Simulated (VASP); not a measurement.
# SiHC (P1) in VASP: further runs

Runs on SiHC. Level: PBE. Tasks: single point.

Program: VASP 6.6.1. These are calculated values, not measurements. Logs are shortened: lines on timing, memory, paths and dates and some standing lists are left out, and cuts for length are marked.

## (1) The cell of the first run

The typed cell holds 12 atoms: a = 3.125 Å, b = 5.320 Å, c = 8.221 Å, α = 90.31°, β = 90.48°, γ = 90.02°.

## (2) Single point, PBE

INCAR reads:

```
ALGO = Normal
EDIFF = 1E-6
ENCUT = 600
GGA = PE
GGA_COMPAT = False
ISIF = 2
ISMEAR = 0
LASPH = True
LCHARG = False
LREAL = False
LWAVE = False
NBANDS = 30
NELM = 120
PREC = Accurate
SIGMA = 0.1
```

KPOINTS reads:

```
k-points
0
Gamma
  6 4 2
```

POSCAR reads:

```
SiHC
1.0
    3.1254745579      0.0000000000      0.0000000000
   -0.0014067561      5.3204679982      0.0000000000
   -0.0692821404     -0.0450778808      8.2205610881
Si H C
4 4 4
Direct
    0.9547821931      0.0208981598      0.0314491734
    0.4556773361      0.5220814167      0.1066182049
    0.4605822038      0.5267781105      0.4005186315
    0.9631412267      0.0245445600      0.5523537729
    0.9662646509      0.0412627735      0.7357402413
    0.9505355283      0.6205022358      0.8853071995
    0.9584423569      0.2356670199      0.3244179543
    0.4585026155      0.9531331872      0.3518522563
    0.4554417314      0.1798857743      0.0554248435
    0.9537766447      0.6717931809      0.0161569831
    0.9614359684      0.3377975470      0.4440897884
    0.4614175443      0.8656560345      0.4746309109
```

Potentials or basis: VASP PAW PBE potentials, release 64 (Si, H, C).

Launch:

```sh
cat potpaw_PBE.64/Si/POTCAR potpaw_PBE.64/H/POTCAR potpaw_PBE.64/C/POTCAR > POTCAR
mpirun -np 1 vasp_std > vasp.out
```

OUTCAR:

```text
EDIFF = 1E-6
   ENCUT = 600
   GGA = PE
   ISIF = 2
   ISMEAR = 0
   LASPH = True
   LREAL = False
   NELM = 120
   PREC = Accurate

 ion  position               nearest neighbor table
   1  0.955  0.021  0.031-   9 1.79   9 1.79  10 1.86   2 3.14   2 3.14   2 3.15
   2  0.456  0.522  0.107-   9 1.87  10 1.91  10 1.91   3 2.42   1 3.14   1 3.14   1 3.15
   3  0.461  0.527  0.401-  11 1.89  11 1.89  12 1.90   2 2.42
   4  0.963  0.025  0.552-   5 1.51  12 1.89  12 1.89  11 1.89
   5  0.966  0.041  0.736-   4 1.51
   6  0.951  0.621  0.885-  10 1.11
   7  0.958  0.236  0.324-  11 1.12
   8  0.459  0.953  0.352-  12 1.11
   9  0.455  0.180  0.055-   1 1.79   1 1.79   2 1.87
  10  0.954  0.672  0.016-   6 1.11   1 1.86   2 1.91   2 1.91
  11  0.961  0.338  0.444-   7 1.12   3 1.89   3 1.89   4 1.89
  12  0.461  0.866  0.475-   8 1.11   4 1.89   4 1.89   3 1.90

  LATTYP: Found a triclinic cell.
 ALAT       =     8.7704029959
 B/A-ratio  =     0.3563661281
 C/A-ratio  =     0.6066389636
 COS(alpha) =     0.0002644046
 COS(beta)  =     0.0052319090
 COS(gamma) =     0.3484665892

  Lattice vectors:

 A1 = (  -3.0561924175,   0.0450778808,  -8.2205610881)
 A2 = (  -3.1254745579,   0.0000000000,   0.0000000000)
 A3 = (  -0.0014067561,   5.3204679982,   0.0000000000)

Analysis of symmetry for initial positions (statically):
=====================================================================
 Subroutine PRICEL returns:
 Original cell was already a primitive cell.

 Routine SETGRP: Setting up the symmetry group for a
 triclinic supercell.

 Subroutine GETGRP returns: Found  1 space group operations
 (whereof  1 operations were pure point group operations)
 out of a pool of  2 trial point group operations.

The static configuration has the point symmetry C_1 .

Analysis of symmetry for dynamics (positions and initial velocities):
=====================================================================
 Subroutine PRICEL returns:
 Original cell was already a primitive cell.

 Routine SETGRP: Setting up the symmetry group for a
 triclinic supercell.

 Subroutine GETGRP returns: Found  1 space group operations
 (whereof  1 operations were pure point group operations)
 out of a pool of  2 trial point group operations.

The dynamic configuration has the point symmetry C_1 .

 Subroutine INISYM returns: Found  1 space group operations
 (whereof  1 operations are pure point group operations),
 and found     1 'primitive' translations

----------------------------------------------------------------------------------------

                                     Primitive cell

  volume of cell :     136.6996

  direct lattice vectors                    reciprocal lattice vectors
     3.125474558  0.000000000  0.000000000     0.319951413  0.000084597  0.002696985
    -0.001406756  5.320467998  0.000000000     0.000000000  0.187953391  0.001030652
    -0.069282140 -0.045077881  8.220561088     0.000000000  0.000000000  0.121646198

  length of vectors
     3.125474558  5.320468184  8.220976623     0.319962791  0.187956216  0.121646198

  position of ions in fractional coordinates (direct lattice)
     0.954782193  0.020898160  0.031449173
     0.455677336  0.522081417  0.106618205
     0.460582204  0.526778110  0.400518631
     0.963141227  0.024544560  0.552353773
     0.966264651  0.041262774  0.735740241
     0.950535528  0.620502236  0.885307199
     0.958442357  0.235667020  0.324417954
     0.458502616  0.953133187  0.351852256
     0.455441731  0.179885774  0.055424843
     0.953776645  0.671793181  0.016156983
     0.961435968  0.337797547  0.444089788
     0.461417544  0.865656034  0.474630911

  ion indices of the primitive-cell ions
   primitive index   ion index
                 1           1
                 2           2
                 3           3
                 4           4
                 5           5
                 6           6
                 7           7
                 8           8
                 9           9
                10          10
                11          11
                12          12

----------------------------------------------------------------------------------------

 KPOINTS: k-points

Automatic generation of k-mesh.
 Grid dimensions read from file:
 generate k-points for:    6    4    2

 Generating k-lattice:

  Cartesian coordinates                     Fractional coordinates (reciprocal lattice)
     0.053325235  0.000014099  0.000449498     0.166666667  0.000000000  0.000000000
     0.000000000  0.046988348  0.000257663     0.000000000  0.250000000  0.000000000
     0.000000000  0.000000000  0.060823099     0.000000000  0.000000000  0.500000000

  Length of vectors
     0.053327132  0.046989054  0.060823099

  Shift w.r.t. Gamma in fractional coordinates (k-lattice)
     0.000000000  0.000000000  0.000000000

 Subroutine IBZKPT returns following result:
 ===========================================

 Found     28 irreducible k-points:

 Following reciprocal coordinates:
            Coordinates               Weight
  0.000000  0.000000  0.000000      1.000000
  0.166667  0.000000 -0.000000      2.000000
  0.333333 -0.000000 -0.000000      2.000000
  0.500000  0.000000 -0.000000      1.000000
  0.000000  0.250000 -0.000000      2.000000
  0.166667  0.250000 -0.000000      2.000000
[... 16 lines left out ...]
 -0.333333  0.250000  0.500000      2.000000
 -0.166667  0.250000  0.500000      2.000000
 [... further k-points ...]
   k-points           NKPTS =     28   k-points in BZ     NKDIM =     28   number of bands    NBANDS=     30
   number of dos      NEDOS =    301   number of ions     NIONS =     12
   total plane-waves  NPLWV =  94080
   dimension x,y,z NGX =    28 NGY =   48 NGZ =   70
   dimension x,y,z NGXF=    56 NGYF=   96 NGZF=  140
   ions per type =               4   4   4
   NGX,Y,Z   is equivalent  to a cutoff of  14.89, 15.00, 14.16 a.u.
   NGXF,Y,Z  is equivalent  to a cutoff of  29.79, 30.00, 28.31 a.u.
 SYSTEM =  unknown system
   PREC   = accura    normal or accurate (medium, high low for compatibility)
   ISTART =      0    job   : 0-new  1-cont  2-samecut
   ICHARG =      2    charge: 1-file 2-atom 10-const
   ISPIN  =      1    spin polarized calculation?
   LNONCOLLINEAR =      F non collinear calculations
   LSORBIT =      F    spin-orbit coupling
   LASPH  =      T    aspherical Exc in radial PAW
   ENCUT  =  600.0 eV  44.10 Ry    6.64 a.u.   6.24 10.63 16.42*2*pi/ulx,y,z
   NELM   =    120;   NELMIN=  2; NELMDL= -5     # of ELM steps
   EDIFF  = 0.1E-05   stopping-criterion for ELM
   LREAL  =      F    real-space projection
[... 7 lines left out ...]
   TEBEG  =    0.0;   TEEND  =   0.0 temperature during run
   PSTRESS=    0.0 pullay stress
   NELECT =      36.0000    total number of electrons
   NUPDOWN=      -1.0000    fix difference up-down
   EMIN   =  10.00;   EMAX   =-10.00  energy-range for DOS
   EFERMI =   0.00;   METHOD = LEGACY
   ISMEAR =     0;   SIGMA  =   0.10  broadening in eV -4-tet -1-fermi 0-gaus
   EFERMI_NEDOS =   21; number of points for ismear=-14 and -15
   IALGO  =     38    algorithm
   IMIX   =      4    mixing-type and parameters
     AMIX     =   0.40;   BMIX     =  1.00
     AMIX_MAG =   1.60;   BMIX_MAG =  1.00
  volume/ion in A,a.u.               =      11.39        76.87
  Fermi-wavevector in a.u.,A,eV,Ry     =   1.049349  1.982982 14.981825  1.101133
  Thomas-Fermi vector in A             =   2.184308
   LORBIT       =      0    0 simple, 1 ext, 2 COOP (PROOUT), +10 PAW based schemes
   GGA     = PE    functional components
   LHFCALC =     F    Hartree Fock is set to
   AEXX    =    0.0000 exact exchange contribution
   IVDW    =     0    specifies the selected vdW correction
   LEPSILON=     F    determine dielectric tensor
   LRPA    =     F    only Hartree local field effects (RPA)
 non-spin polarized calculation
 Gauss-broadening in eV      SIGMA  =   0.10
  energy-cutoff  :      600.00
  volume of cell :      136.70
 maximum number of plane-waves:      4591
 NGX is ok and might be reduce to    28
   NGX = 13   NGY = 21   NGZ = 33

 number of electron      36.0000000 magnetization

 Free energy of the ion-electron system (eV)
  ---------------------------------------------------
  ext. energy  EPLUGINS =         0.00000000
  ---------------------------------------------------
  free energy    TOTEN  =       -71.63098788 eV

  energy without entropy =      -71.63098788  energy(sigma->0) =      -71.63098788

 E-fermi :   4.3918     XC(G=0):  -9.1051

 val. band max:        3.9349142509   @ k =   0.5000   0.0000   0.5000
 cond. band min:       5.2928857918   @ k =   0.5000   0.5000  -0.0000
 fundamental gap:      1.3579715409
 Fermi energy:         4.3918493839

 k-point     1 :       0.0000    0.0000    0.0000
  band No.  band energies     occupation
      1     -10.8102      2.00000
      2     -10.0193      2.00000
      3      -8.0194      2.00000
      4      -7.3284      2.00000
      5      -4.9653      2.00000
      6      -3.8443      2.00000
[... 22 lines left out ...]
     29      11.2319      0.00000
     30      11.3494      0.00000

 k-point     2 :       0.1667    0.0000   -0.0000
  band No.  band energies     occupation
      1     -10.4908      2.00000
      2      -9.7099      2.00000
      3      -7.8438      2.00000
      4      -7.1207      2.00000
      5      -4.7735      2.00000
      6      -3.5656      2.00000
[... 22 lines left out ...]
     29      11.0225      0.00000
     30      11.5289      0.00000

 k-point     3 :       0.3333   -0.0000   -0.0000
  band No.  band energies     occupation
      1      -9.5859      2.00000
      2      -8.8547      2.00000
      3      -7.6409      2.00000
      4      -6.7965      2.00000
      5      -4.3881      2.00000
      6      -3.2710      2.00000
[... 22 lines left out ...]
     29      11.6169      0.00000
     30      11.8444      0.00000

 k-point     4 :       0.5000    0.0000   -0.0000
  band No.  band energies     occupation
      1      -8.4249      2.00000
      2      -8.2922      2.00000
      3      -8.0242      2.00000
      4      -7.0282      2.00000
      5      -3.6999      2.00000
      6      -3.4154      2.00000
[... 22 lines left out ...]
     29      11.4162      0.00000
     30      11.6148      0.00000

 k-point     5 :       0.0000    0.2500   -0.0000
  band No.  band energies     occupation
      1     -10.5804      2.00000
      2      -9.8067      2.00000
      3      -8.6760      2.00000
      4      -7.9408      2.00000
      5      -4.4606      2.00000
      6      -3.2385      2.00000
[... 22 lines left out ...]
     29      11.3056      0.00000
     30      11.8794      0.00000
[... 526 lines left out ...]
     29      11.3870      0.00000
     30      11.9850      0.00000

 k-point    22 :       0.5000    0.2500    0.5000
  band No.  band energies     occupation
      1      -8.3415      2.00000
      2      -8.2141      2.00000
      3      -7.9943      2.00000
      4      -6.9450      2.00000
      5      -4.1076      2.00000
      6      -4.0133      2.00000
[... 22 lines left out ...]
     29      11.1315      0.00000
     30      11.5364      0.00000

 k-point    23 :      -0.3333    0.2500    0.5000
  band No.  band energies     occupation
      1      -9.3732      2.00000
      2      -8.7201      2.00000
      3      -7.9608      2.00000
      4      -7.1309      2.00000
      5      -4.0900      2.00000
      6      -3.6330      2.00000
[... 22 lines left out ...]
     29      11.3912      0.00000
     30      12.0037      0.00000

 k-point    24 :      -0.1667    0.2500    0.5000
  band No.  band energies     occupation
      1     -10.2450      2.00000
      2      -9.5452      2.00000
      3      -8.4231      2.00000
      4      -7.7063      2.00000
      5      -4.0265      2.00000
      6      -3.4106      2.00000
[... 22 lines left out ...]
     29      11.1889      0.00000
     30      11.7484      0.00000

 [... further k-points ...]

------------------------ aborting loop because EDIFF is reached ----------------------------------------

  FORCE on cell =-STRESS in cart. coord.  units (eV):
  Direction    XX          YY          ZZ          XY          YZ          ZX
  --------------------------------------------------------------------------------------
  -------------------------------------------------------------------------------------
  Total        0.1519432      0.0022973      0.4440332      0.0202616      0.0101788      0.0810973
  in kB        1.7808381      0.0269256      5.2042567      0.2374744      0.1192998      0.9504945
  external PRESSURE =       2.3373401 kB  Pullay stress =       0.0000000 kB

 VOLUME and BASIS-vectors are now :
 -----------------------------------------------------------------------------
  energy-cutoff  :      600.00
  volume of cell :      136.70
      direct lattice vectors                 reciprocal lattice vectors
     3.125474558  0.000000000  0.000000000     0.319951413  0.000084597  0.002696985
    -0.001406756  5.320467998  0.000000000     0.000000000  0.187953391  0.001030652
    -0.069282140 -0.045077881  8.220561088     0.000000000  0.000000000  0.121646198

 POSITION                                       TOTAL-FORCE (eV/Angst)
 -----------------------------------------------------------------------------------
      2.98194      0.10977      0.25853        -0.001486      0.001834      0.011291
      1.41609      2.77291      0.87646         0.001762     -0.007796     -0.008076
      1.41105      2.78465      3.29249        -0.001431     -0.000741     -0.000794
      2.97197      0.10569      4.54066         0.000290      0.003160      0.016853
      2.96900      0.18637      6.04820        -0.000227     -0.003750     -0.014987
      2.90867      3.26145      7.27772         0.000766     -0.004187      0.013809
      2.97278      1.23923      2.66690         0.000453     -0.003432     -0.006833
      1.40732      5.05525      2.89242         0.000700      0.001236     -0.002278
      1.41938      0.95458      0.45562         0.001366     -0.001728     -0.004108
      2.97894      3.57353      0.13282        -0.000852      0.011519     -0.010566
      2.97370      1.77722      3.65067        -0.000576      0.009802     -0.000337
      1.40805      4.58430      3.90173        -0.000763     -0.005918      0.006027
 -----------------------------------------------------------------------------------
    total drift:                               -0.000001      0.000147      0.000156

  FREE ENERGIE OF THE ION-ELECTRON SYSTEM (eV)
  ---------------------------------------------------
  free  energy   TOTEN  =       -71.6309878755 eV

  energy  without entropy=      -71.6309878755  energy(sigma->0) =      -71.63098788
```

Run time: 5.8 min. Hardware: 1 thread of AMD EPYC 7R13, shared host; peak memory 0.32 GiB.

What came out:

```
Free energy            : -71.6310 eV
Pressure               : 0.2 GPa
Largest force          : 0.017 eV/Å
Band gap on the k mesh : 1.36 eV (least direct gap 1.57 eV)
```

Forces on the atoms (eV/Å):
```
Si  -0.001  0.002  0.011
Si   0.002 -0.008 -0.008
Si  -0.001 -0.001 -0.001
Si   0.000  0.003  0.017
H    0.000 -0.004 -0.015
H    0.001 -0.004  0.014
H    0.000 -0.003 -0.007
H    0.001  0.001 -0.002
C    0.001 -0.002 -0.004
C   -0.001  0.012 -0.011
C   -0.001  0.010  0.000
C   -0.001 -0.006  0.006
```

Stress tensor (GPa, compression positive):
```
0.18 0.02 0.10
0.02 0.00 0.01
0.10 0.01 0.52
```

Levels at points of the mesh, in eV from the valence-band top:
| k point | band 16 | band 17 | band 18 | band 19 | band 20 | band 21 |
| --- | --- | --- | --- | --- | --- | --- |
| (0.00, 0.00, 0.00) | -1.13 | -0.95 | -0.92 | 2.67 | 3.02 | 3.51 |
| (0.50, 0.00, 0.00) | -3.24 | -1.80 | -0.03 | 1.90 | 3.58 | 3.94 |
| (0.00, 0.50, 0.00) | -1.88 | -1.64 | -0.75 | 3.40 | 3.86 | 4.02 |
| (0.50, 0.50, 0.00) | -2.59 | -2.02 | -0.21 | 1.36 | 2.85 | 3.58 |
| (0.00, 0.00, 0.50) | -1.13 | -1.02 | -0.95 | 2.73 | 3.10 | 3.80 |
| (0.50, 0.00, 0.50) | -3.13 | -1.85 | 0.00 | 1.70 | 3.42 | 3.47 |
| (0.00, 0.50, 0.50) | -1.71 | -1.64 | -0.56 | 3.12 | 3.65 | 4.35 |
| (0.50, 0.50, 0.50) | -2.59 | -2.01 | -0.35 | 1.36 | 3.14 | 3.57 |

A k mesh can miss the band edges.

[end of part 1 of 2]
